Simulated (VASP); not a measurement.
# KF (Fm-3m) in VASP: notebook, part 2 of 2

VASP 6.6.1. Earlier steps stand in the parts before.

## 3. Relaxation of cell and atoms, LDA

This run uses another cell than the first one, of 17.19 Å³/atom.

File INCAR:

```
SYSTEM = KF
PREC = Accurate
ENCUT = 600
EDIFF = 1E-7
ISMEAR = 0
SIGMA = 0.02
LREAL = .FALSE.
LASPH = .TRUE.
NELM = 120
ALGO = Normal
ISIF = 3
LWAVE = .FALSE.
LCHARG = .FALSE.
IBRION = 2
NSW = 100
EDIFFG = -0.002
GGA_COMPAT = .FALSE.
NELMIN = 4
```

File KPOINTS:

```
Automatic mesh
0
G
  8 8 8
  0 0 0
```

File POSCAR:

```
KF
1.0
    0.0000000000      2.5810661778      2.5810661778
    2.5810661778      0.0000000000      2.5810661778
    2.5810661778      2.5810661778      0.0000000000
K F
1 1
Direct
    0.0000000000      0.0000000000      0.0000000000
    0.5000000000      0.5000000000      0.5000000000
```

Potentials or basis: VASP PAW LDA potentials, release 64 (K_sv, F).

Launch:

```
$ cat potpaw_LDA.64/K_sv/POTCAR potpaw_LDA.64/F/POTCAR > POTCAR
$ mpirun -np 1 vasp_std > vasp.out
```

OUTCAR:

```text
SYSTEM = KF
   PREC = Accurate
   ENCUT = 600
   EDIFF = 1E-7
   ISMEAR = 0
   LREAL = .FALSE.
   LASPH = .TRUE.
   NELM = 120
   ISIF = 3
   IBRION = 2
   NSW = 100
   EDIFFG = -0.002
   NELMIN = 4

 ion  position               nearest neighbor table
   1  0.000  0.000  0.000-   2 2.58   2 2.58   2 2.58   2 2.58   2 2.58   2 2.58
   2  0.500  0.500  0.500-   1 2.58   1 2.58   1 2.58   1 2.58   1 2.58   1 2.58

  LATTYP: Found a face centered cubic cell.
 ALAT       =     5.1621323556

  Lattice vectors:

 A1 = (   0.0000000000,   2.5810661778,   2.5810661778)
 A2 = (   2.5810661778,   0.0000000000,   2.5810661778)
 A3 = (   2.5810661778,   2.5810661778,   0.0000000000)

Analysis of symmetry for initial positions (statically):
=====================================================================
 Subroutine PRICEL returns:
 Original cell was already a primitive cell.

 Routine SETGRP: Setting up the symmetry group for a
 face centered cubic supercell.

 Subroutine GETGRP returns: Found 48 space group operations
 (whereof 48 operations were pure point group operations)
 out of a pool of 48 trial point group operations.

The static configuration has the point symmetry O_h .

Analysis of symmetry for dynamics (positions and initial velocities):
=====================================================================
 Subroutine PRICEL returns:
 Original cell was already a primitive cell.

[... 232 lines left out ...]
  ---------------------------------------------------
  ext. energy  EPLUGINS =         0.00000000
  ---------------------------------------------------
  free energy    TOTEN  =        -9.07342269 eV

  energy without entropy =       -9.07342269  energy(sigma->0) =       -9.07342269

 E-fermi :  -2.8594     XC(G=0):  -9.5937

 val. band max:       -2.9406747885   @ k =   0.0000   0.0000   0.0000
 cond. band min:       3.3850710785   @ k =   0.0000   0.0000   0.0000
 fundamental gap:      6.3257458670
 Fermi energy:        -2.8594052834

 k-point     1 :       0.0000    0.0000    0.0000
  band No.  band energies     occupation
      1     -28.3288      2.00000
      2     -21.2083      2.00000
      3     -11.7076      2.00000
      4     -11.7076      2.00000
      5     -11.7076      2.00000
      6      -2.9407      2.00000
      7      -2.9407      2.00000
      8      -2.9407      2.00000
      9       3.3851      0.00000
     10       7.8287      0.00000
     11       7.8287      0.00000
     12       7.8287      0.00000
[... 331 lines left out ...]
 k-point    24 :      -0.3750    0.2500    0.1250
  band No.  band energies     occupation
      1     -28.1422      2.00000
      2     -21.3438      2.00000
      3     -12.1554      2.00000
      4     -12.0278      2.00000
      5     -11.8000      2.00000
      6      -3.6219      2.00000
      7      -3.2787      2.00000
      8      -3.2310      2.00000
      9       6.5502      0.00000
     10       7.3078      0.00000
     11       9.1840      0.00000
     12      10.2222      0.00000

 [... further k-points ...]

------------------------ aborting loop because EDIFF is reached ----------------------------------------

  FORCE on cell =-STRESS in cart. coord.  units (eV):
  Direction    XX          YY          ZZ          XY          YZ          ZX
  --------------------------------------------------------------------------------------
  -------------------------------------------------------------------------------------
  Total       -0.0010500     -0.0010500     -0.0010500      0.0000000     -0.0000000      0.0000000
  in kB       -0.0487063     -0.0487063     -0.0487063      0.0000000     -0.0000000      0.0000000
  external PRESSURE =      -0.0487063 kB  Pullay stress =       0.0000000 kB
[... 17 lines left out ...]
  FREE ENERGIE OF THE ION-ELECTRON SYSTEM (eV)
  ---------------------------------------------------
  free  energy   TOTEN  =        -9.0734226908 eV

  energy  without entropy=       -9.0734226908  energy(sigma->0) =       -9.07342269

 reached required accuracy - stopping structural energy minimisation
```

CONTCAR:

```text
KF
   1.00000000000000
    -0.0000000000000000    2.5848370018272986    2.5848370018272986
     2.5848370018272986    0.0000000000000000    2.5848370018272986
     2.5848370018272986    2.5848370018272986    0.0000000000000000
  K               F
     1     1
Direct
     0.0000000000000000    0.0000000000000000    0.0000000000000000
     0.5000000000000000    0.5000000000000000    0.5000000000000000

  0.00000000E+00  0.00000000E+00  0.00000000E+00
  0.00000000E+00  0.00000000E+00  0.00000000E+00
```

Run time: 36 s. Hardware: 1 thread of Intel Xeon (Emerald Rapids), shared host; peak memory 0.16 GiB.

What came out:

- Free energy: -9.0734 eV
- Relaxed volume: 17.27 Å³/atom
- Relaxed cell: a = 3.656 Å, b = 3.656 Å, c = 3.656 Å, α = 60.00°, β = 60.00°, γ = 60.00°
- Space group after relaxing (to 0.1 Å): Fm-3m (No. 225)
- Energy gained by relaxing: 0.0 meV/atom
- Ionic steps: 3
- Pressure after relaxing: 0.0 GPa
- Band gap on the k mesh: 6.33 eV

Final structure:
```
CELL_PARAMETERS angstrom
0.00000 2.58484 2.58484
2.58484 0.00000 2.58484
2.58484 2.58484 0.00000
ATOMIC_POSITIONS crystal
K 0.00000 0.00000 0.00000
F 0.50000 0.50000 0.50000
```

## 4. Relaxation of cell and atoms, LDA

File INCAR:

```
SYSTEM = KF
PREC     = Accurate       ! precision mode
ENCUT    = 600            ! plane-wave cutoff, eV
EDIFF    = 1E-7           ! SCF threshold, eV
ISMEAR   = 0              ! smearing method
SIGMA    = 0.02           ! smearing width, eV
LREAL    = .FALSE.        ! projectors in reciprocal space
LASPH    = .TRUE.         ! aspherical terms in the spheres
NELM     = 120            ! most SCF steps
ALGO     = Normal         ! electronic algorithm
ISIF     = 3              ! what is computed and relaxed
LWAVE    = .FALSE.        ! write WAVECAR
LCHARG   = .FALSE.        ! write CHGCAR
IBRION   = 2              ! ionic algorithm
NSW      = 100            ! ionic steps
EDIFFG   = -0.002         ! ionic threshold
GGA_COMPAT= .FALSE.      
NELMIN   = 4
```

File KPOINTS:

```
regular mesh
0
G
  8 8 8
  0 0 0
```

File POSCAR:

```
KF
1.0
    0.0000000000      2.6544134000      2.6544134000
    2.6544134000      0.0000000000      2.6544134000
    2.6544134000      2.6544134000      0.0000000000
K F
1 1
Direct
    0.0000000000      0.0000000000      0.0000000000
    0.5000000000      0.5000000000      0.5000000000
```

Launch:

```
$ cat potpaw_LDA.64/K_sv/POTCAR potpaw_LDA.64/F/POTCAR > POTCAR
$ mpirun -np 1 vasp_std > vasp.out
```

It took 42 s on 1 thread of Intel Xeon 8481C, shared host; peak memory 0.17 GiB.

It converged, with:

```
Free energy                           : -9.0784 eV
Relaxed volume                        : 17.25 Å³/atom
Relaxed cell                          : a = 3.654 Å, b = 3.654 Å, c = 3.654 Å, α = 60.00°, β = 60.00°, γ = 60.00°
Space group after relaxing (to 0.1 Å) : Fm-3m (No. 225)
Energy gained by relaxing             : 14.3 meV/atom
Ionic steps                           : 4
Pressure after relaxing               : 0.0 GPa
Band gap on the k mesh                : 6.33 eV
```

The path:
| step | energy change (eV) | largest force (eV/Å) | pressure (GPa) | volume (Å³) |
| --- | --- | --- | --- | --- |
| 1 | 0.0000 | 0.0000 | -2.90 | 37.41 |
| 2 | -0.0241 | 0.0000 | -1.29 | 35.60 |
| 3 | -0.0287 | 0.0000 | -0.10 | 34.58 |
| 4 | -0.0287 | 0.0000 | 0.00 | 34.49 |

Final structure:
```
K F
1.0
     0.00000    2.58370    2.58370
     2.58370    0.00000    2.58370
     2.58370    2.58370    0.00000
K F
1 1
Direct
  0.00000 0.00000 0.00000
  0.50000 0.50000 0.50000
```

Levels at points of the mesh, in eV from the valence-band top:
```tsv
k point	band 5	band 6	band 7	band 8	band 9	band 10	band 11	band 12
(0.00, 0.00, 0.00)	-8.76	0.00	0.00	0.00	6.33	10.77	10.77	10.77
(0.50, 0.00, 0.00)	-8.81	-0.97	-0.46	-0.46	9.19	10.98	12.45	12.45
(0.50, 0.50, 0.00)	-9.07	-0.14	-0.02	-0.02	7.95	10.69	12.21	14.12
```

## 5. Summary

| task | cell | k mesh | smearing | gap on the mesh (eV) | pressure (GPa) | relaxed volume (Å³/atom) |
| --- | --- | --- | --- | --- | --- | --- |
| single point | a = 3.754 Å, angles 60.0°, 2 atoms | 6 × 6 × 6 | gaussian 0.1 eV | 5.89 | -2.9 | - |
| relaxation of cell and atoms | relaxed from a = 3.650 Å, angles 60.0°, 2 atoms | 8 × 8 × 8 | gaussian 0.02 eV | 6.33 | 0.0 | 17.27 |
| relaxation of cell and atoms | relaxed from a = 3.754 Å, angles 60.0°, 2 atoms | 8 × 8 × 8 | gaussian 0.02 eV | 6.33 | 0.0 | 17.25 |

Alike in all rows: level LDA; potentials or basis VASP PAW LDA potentials, release 64 (K_sv, F); no spin polarisation; cutoff (eV) 600.

Total energies depend on the potentials used, so only differences within one code and one set of settings carry meaning.
